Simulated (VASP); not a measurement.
A run of VASP 6.6.1:

INCAR

```
  PREC = Accurate
  ENCUT = 520
  EDIFF = 1E-6
  ISMEAR = -1
  SIGMA = 0.01
  LREAL = Auto
  LASPH = True
  NELM = 80
  ALGO = Normal
  ISIF = 2
  LWAVE = False
  LCHARG = False
  GGA = PE
  NBANDS = 320
  NELECT = 546.0
```

Contents of KPOINTS:

```
Automatic mesh
0
Gamma
  1 1 1
```

POSCAR

```
Li17Nb16O48
1.0
    5.1899002700      2.9963903200      9.3444465000
   -5.1899002700      2.9963903200      9.3444465000
    0.0000000000     -5.9927806400      9.3444465000
Li Nb O
17 16 48
Direct
    0.2937660879      0.4056981039      0.3498951254
    0.1223689338      0.1053778558      0.1004175377
    0.3627257112      0.3555344363      0.8569752610
    0.1066847311      0.1163523542      0.6079665488
    0.3628003466      0.8580264331      0.3586840024
    0.1111109595      0.6067441829      0.1120418451
    0.3569021645      0.8551069210      0.8677448090
    0.1129430470      0.6091550869      0.6043952009
    0.8649085137      0.3627283437      0.3595653380
    0.6106510580      0.1038233998      0.1140287607
    0.8626591722      0.3559767962      0.8576142408
    0.6124015094      0.1119007551      0.6049496072
    0.8621215046      0.8662044347      0.3511318435
    0.6102514614      0.6041330394      0.1148420082
    0.8596671626      0.8589076104      0.8611407832
    0.6048964881      0.6030671658      0.6119809517
    0.5111036729      0.2469729713      0.3487647294
    0.5018857549      0.4968887417      0.4982113334
    0.2524317508      0.2470842492      0.2499555711
    0.5054759622      0.4970307132      0.9989374979
    0.2499868343      0.2511870500      0.7446434041
    0.4988197827      0.9818541128      0.5139999464
    0.2506188780      0.7539813443      0.2474836759
    0.5017748115      0.9999612632      0.9973975015
    0.2497757989      0.7463687710      0.7514363060
    0.9860820827      0.5074736566      0.5049654144
    0.7768401904      0.2483643320      0.2379387788
    1.0072538348      0.4998768404      0.9936847557
    0.7491617618      0.2474598283      0.7509929957
    1.0022191902      0.9974597539      0.5034969261
    0.7525041778      0.7475391499      0.2465225069
    1.0021381357      0.9979552037      0.9974196755
    0.7508041032      0.7502911839      0.7510841224
    0.1324967326      0.3308778086      0.4446658655
    0.3253409132      0.4424206196      0.1455408228
    0.4463757206      0.1371401059      0.3294888121
    0.1978130101      0.0700984172      0.3937554783
    0.3925300152      0.1940811151      0.0716114836
    0.0759764323      0.3894576006      0.1936540148
    0.1425621697      0.3203927545      0.9421532328
    0.3218836188      0.4441146766      0.6390929532
    0.4460839128      0.1394335116      0.8205269036
    0.2008033028      0.0696980860      0.8839086663
    0.3900122918      0.2009880430      0.5632036087
    0.0690499305      0.3917911997      0.6942917072
    0.1413246812      0.8229697642      0.4455016297
    0.3226589879      0.9456790523      0.1405283919
    0.4444975019      0.6407453963      0.3215372680
    0.1837261958      0.5828205699      0.3928423966
    0.3905568737      0.6933089341      0.0735061136
    0.0729801697      0.8960258503      0.1907665785
    0.1416686642      0.8176747178      0.9466265435
    0.3152359725      0.9426840603      0.6452609635
    0.4456316540      0.6381752382      0.8235713565
    0.1979344516      0.5660351666      0.8923567356
    0.3908474071      0.6937649813      0.5734520030
    0.0703155005      0.8870423699      0.6970049642
    0.6423778989      0.3208202749      0.4440966296
    0.8269474217      0.4469279806      0.1401224198
    0.9533361023      0.1415844730      0.3171401604
    0.6947422111      0.0842692087      0.3792902517
    0.9028393274      0.1961825885      0.0605686495
    0.5888019314      0.3937074310      0.1849367780
    0.6414321369      0.3175395932      0.9475590633
    0.8129027327      0.4479910964      0.6443336234
    0.9458677351      0.1402952227      0.8198821996
    0.6964524696      0.0683517682      0.8904404041
    0.8921501457      0.1957059344      0.5712507488
    0.5714372673      0.3886036962      0.6955851883
    0.6393041775      0.8142192920      0.4496065876
    0.8226664787      0.9455628672      0.1407739322
    0.9422313611      0.6441246693      0.3202730033
    0.6964309355      0.5704560677      0.3883556053
    0.8929600299      0.6955431342      0.0677879817
    0.5728546006      0.8907747752      0.1947735056
    0.6414504025      0.8201127952      0.9441296382
    0.8214575435      0.9477869460      0.6375260988
    0.9465021398      0.6405943347      0.8182272651
    0.6965141474      0.5731871148      0.8851696550
    0.8859039802      0.7005905927      0.5695688172
    0.5703201548      0.8949687824      0.6920601364
```

Potentials or basis: VASP PAW PBE potentials, release 64 (Li_sv, Nb_sv, O).

Command:

```sh
$ cat potpaw_PBE.64/Li_sv/POTCAR potpaw_PBE.64/Nb_sv/POTCAR potpaw_PBE.64/O/POTCAR > POTCAR
$ mpirun -np 1 vasp_gam > vasp.out
```

Hardware: 1 thread of Intel(R) Xeon(R) Platinum 8259CL CPU @ 2.50GHz (Skylake/Cascade Lake), on a shared host.

**Question.** Estimate the wall time of this run.

**Answer.** Wall time 14 min on 1 thread of Intel(R) Xeon(R) Platinum 8259CL CPU @ 2.50GHz (Skylake/Cascade Lake), on a shared host, peak memory 1.1 GiB. Counts: scf iterations 17, k points 1.
